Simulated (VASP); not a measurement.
Set up this calculation in VASP 6.6.1, as the native input.

| Item | Value |
| --- | --- |
| Task | relaxation of cell and atoms |
| Functional | PBEsol |
| Potentials or basis | VASP PAW PBE potentials, release 64 (Al) |
| Cutoff | 500 eV |
| k mesh | 16 × 16 × 15 |
| Occupations | fermi-dirac, width 0.08 eV |
| Spin | no spin polarisation |
| Target pressure | -1.2 GPa |
| Dipole correction | no |
| Further INCAR settings | ALGO = Normal; EDIFF = 1e-07; IBRION = 2; EDIFFG = -0.005; NSW = 32; ISIF = 3 |

The structure of Al lies in POSCAR:

```
Al
1.0
    2.7781611327      0.0000000000      0.0000000000
   -1.3890805664      2.4059581167      0.0000000000
    0.0000000000      0.0000000000      2.8007930012
Al
1
Direct
    0.0000000000      0.0000000000      0.0000000000
```

This isn't the form of Al at room conditions, which is fcc.

These files were run (other wordings do the same):

INCAR

```
PREC = Accurate
ENCUT = 500
EDIFF = 1E-7
ISMEAR = -1
SIGMA = 0.08
LREAL = F
LASPH = T
NELM = 120
ALGO = Normal
ISIF = 3
LWAVE = F
LCHARG = F
GGA = PS
IBRION = 2
NSW = 32
EDIFFG = -0.005
PSTRESS = -12.0
GGA_COMPAT = F
NELMIN = 4
```

KPOINTS

```
Automatic mesh
0
Gamma
  16 16 15
```

Potentials or basis: VASP PAW PBE potentials, release 64 (Al).

Launch:

```sh
$ cat potpaw_PBE.64/Al/POTCAR > POTCAR
$ mpirun -np 1 vasp_std > vasp.out
```

It gave:

```json
{
 "Relaxed volume": "18.74 Å³/atom",
 "Relaxed cell": "a = 2.779 Å, b = 2.779 Å, c = 2.802 Å, α = 90.00°, β = 90.00°, γ = 120.00°",
 "Space group after relaxing (to 0.1 Å)": "P6/mmm (No. 191)",
 "Energy change on relaxing (the run minimises the enthalpy)": "+0.1 meV/atom",
 "Ionic steps": "2",
 "Pressure after relaxing": "-1.2 GPa",
 "Band gap on the k mesh": "zero (an odd number of electrons rules out a gap without spin polarisation)"
}
```

Caveat: the cell is relaxed towards a set pressure, so the run minimises the enthalpy, not the energy; the PAW data sets were made with another functional, which shifts forces and pressure a little.

Run time: 16 s on 1 thread of Intel Xeon 8481C (shared host), peak memory 0.13 GiB.
